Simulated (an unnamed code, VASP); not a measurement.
CdTe in VASP and in the unnamed code

Contents of INCAR:

```
PREC = Accurate ; ENCUT = 600
EDIFF = 1E-7 ; ISMEAR = -1
SIGMA = 0.05 ; LREAL = F
LASPH = T ; NELM = 60
ALGO = Normal ; ISIF = 3
LWAVE = F ; LCHARG = F
GGA = PE ; ALDAC = 0.0
AGGAC = 0.0 ; IBRION = 2
NSW = 60 ; EDIFFG = -0.01
```

KPOINTS

```
Automatic mesh
0
Gamma
  7 7 7
```

The input POSCAR:

```
CdTe
1.0
    0.0000000000      3.2050000000      3.2050000000
    3.2050000000      0.0000000000      3.2050000000
    3.2050000000      3.2050000000      0.0000000000
Te Cd
1 1
Direct
    0.7500000000      0.7500000000      0.7500000000
    0.0000000000      0.0000000000      0.0000000000
```

The input input.yaml:

```yaml
crystal:
  lattice:
    - [0.0, 3.205, 3.205]
    - [3.205, 0.0, 3.205]
    - [3.205, 3.205, 0.0]
  atoms:
    - { symbol: Te, position: [0.75, 0.75, 0.75] }
    - { symbol: Cd, position: [0.0, 0.0, 0.0] }
hamiltonian:
  xc: { exchange: pbe, correlation: none }
  pseudopotentials: { kind: paw }
kpoints:
  mp_grid: { grid: [7, 7, 7] }
scf:
  occupations: { method: fermi_dirac, width: 0.05 }
output:
  forces: true
  stress: true
relax:
  f_tol: 0.01
  max_steps: 40
  cell: { stress_tol: 0.05 }
```

Alike in both runs: task relaxation of cell and atoms; functional PBE exchange alone; k mesh 7 × 7 × 7; occupations fermi-dirac, width 0.05 eV; no spin polarisation.

|  | VASP | unnamed code |
| --- | --- | --- |
| version | VASP 6.6.1 | unnamed code |
| potentials or method | VASP PAW PBE potentials, release 64 (Te, Cd) | unnamed-code PAW |
| plane-wave cutoff (eV) | 600 | 420 |
| valence electrons in the cell | 18 | 36 |

|  | VASP | unnamed code | unnamed code less VASP |
| --- | --- | --- | --- |
| relaxed volume (Å³/atom) | 43.88 | 43.67 | -0.210 |
| relaxed cell length with the largest relative difference (Å) | 4.988 | 4.980 | -0.0080 |

VASP's potentials were made for PBE, not for PBE exchange alone. VASP's potentials hold 18 valence electrons a cell and the unnamed code's 36, so a difference there can come from the potentials and not from the codes.

Spin-orbit coupling is off throughout. Noted on VASP's run: the volume moved by over 15 %. Noted on the unnamed code's run: the volume moved by over 15 %; the plane-wave basis is chosen anew once the cell has moved, so the energies of steps on either side of that aren't comparable.

Time and hardware:

|  | VASP | unnamed code |
| --- | --- | --- |
| wall time | not given | 13 s |
| run on | 1 core | 2 threads |
| processor | AMD EPYC 7R43 (Zen 3) | Arm Neoverse V1 |
| launch command | `mpirun -np 1 vasp_std > vasp.out` | `dft run input.yaml --threads 2 --pin off --max-ram 5120MiB --backend cpu --events-out ev --progress --plain --runs-dir out` |

Each time is that of a single run on a host shared with other jobs, which can slow it. The unnamed code's time covers its whole relaxation, of 8 steps. The unnamed code was a development build.
